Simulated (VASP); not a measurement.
Wanted: the native input for a VASP 6.6.1 run.

```yaml
Task: single point
Functional: PBE
Dispersion: D3(BJ)
Potentials_or_basis: VASP PAW PBE potentials, release 64 (Mo_sv, S)
Cutoff: 520 eV
k_mesh: 12 × 12 × 4
Occupations: gaussian, width 0.05 eV
Spin: no spin polarisation
Dipole_correction: no
Further_INCAR_settings: ALGO = Fast; EDIFF = 1e-06; NBANDS = 35
```

The structure of MoS2 lies in POSCAR:

```
MoS2
1.0
    3.2438000000      0.0000000000      0.0000000000
   -1.6219000000      2.8092132048      0.0000000000
    0.0000000000      0.0000000000     11.0072000000
Mo S
2 4
Direct
    0.6666666667      0.3333333333      0.2501439769
    0.3333333333      0.6666666667      0.7498560231
    0.3333333333      0.6666666667      0.3795985159
    0.6666666667      0.3333333333      0.8793132861
    0.3333333333      0.6666666667      0.1206867139
    0.6666666667      0.3333333333      0.6204014841
```

The input as run:

INCAR

```
ALGO = Fast
EDIFF = 1E-6
ENCUT = 520
GGA = PE
ISIF = 2
ISMEAR = 0
IVDW = 12
LASPH = True
LCHARG = False
LREAL = False
LWAVE = False
NBANDS = 35
NELM = 80
PREC = Accurate
SIGMA = 0.05
```

KPOINTS

```
k-points
0
Gamma
  12 12 4
```

Potentials or basis: VASP PAW PBE potentials, release 64 (Mo_sv, S).

The run is started by

```bash
$ cat potpaw_PBE.64/Mo_sv/POTCAR potpaw_PBE.64/S/POTCAR > POTCAR
$ mpirun -np 1 vasp_std > vasp.out
```

It gave:

| Property | Result |
| --- | --- |
| Pressure | 7.7 GPa |
| Largest force | 2.029 eV/Å |
| Band gap on the k mesh | zero (bands 26 and 27 overlap by 0.43 eV) |
| Dispersion energy per atom | -0.454 eV |

Caveat: the stress differs along the axes, from -0 to 24 GPa; forces of over 1 eV/Å act on the atoms, so gaps and moduli don't describe the material at rest.

Run time: 7.1 min on 1 thread of Oxide Virtual Turin-like Processor, on a shared host, peak memory 0.31 GiB.
